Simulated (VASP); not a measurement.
Ni16Ge16H (a cell with a defect), 33 atoms in the cell. The cell holds a defect, 33 atoms: a = 8.683 Å, b = 8.683 Å, c = 8.683 Å, α = 103.19°, β = 132.69°, γ = 95.38°. 

- Program: VASP 6.6.1
- Task: single point
- Functional: PBE
- Potentials or basis: VASP PAW PBE potentials, release 64 (Ni, Ge_d, H)
- Cutoff: 520 eV
- k mesh: 3 × 2 × 3
- Occupations: methfessel-paxton, width 0.1 eV
- Spin: no spin polarisation
- Dipole correction: no
- Further INCAR settings: LREAL = Auto; ALGO = Normal; EDIFF = 1e-07; NBANDS = 214

Potentials or basis: VASP PAW PBE potentials, release 64 (Ni, Ge_d, H).

Run with:

```sh
$ cat potpaw_PBE.64/Ni/POTCAR potpaw_PBE.64/Ge_d/POTCAR potpaw_PBE.64/H/POTCAR > POTCAR
$ mpirun -np 1 vasp_std > vasp.out
```

Hardware: 1 × NVIDIA H100 80GB with 1 thread of AMD EPYC 7R13 Processor (Zen 3), on a shared host.

Problem. Estimate the wall time of this run.

Solution. It took 11 min on 1 × NVIDIA H100 80GB with 1 thread of AMD EPYC 7R13 Processor (Zen 3), with other jobs on the host, peak memory 1.9 GiB. Counts: scf iterations 25, k points 10.
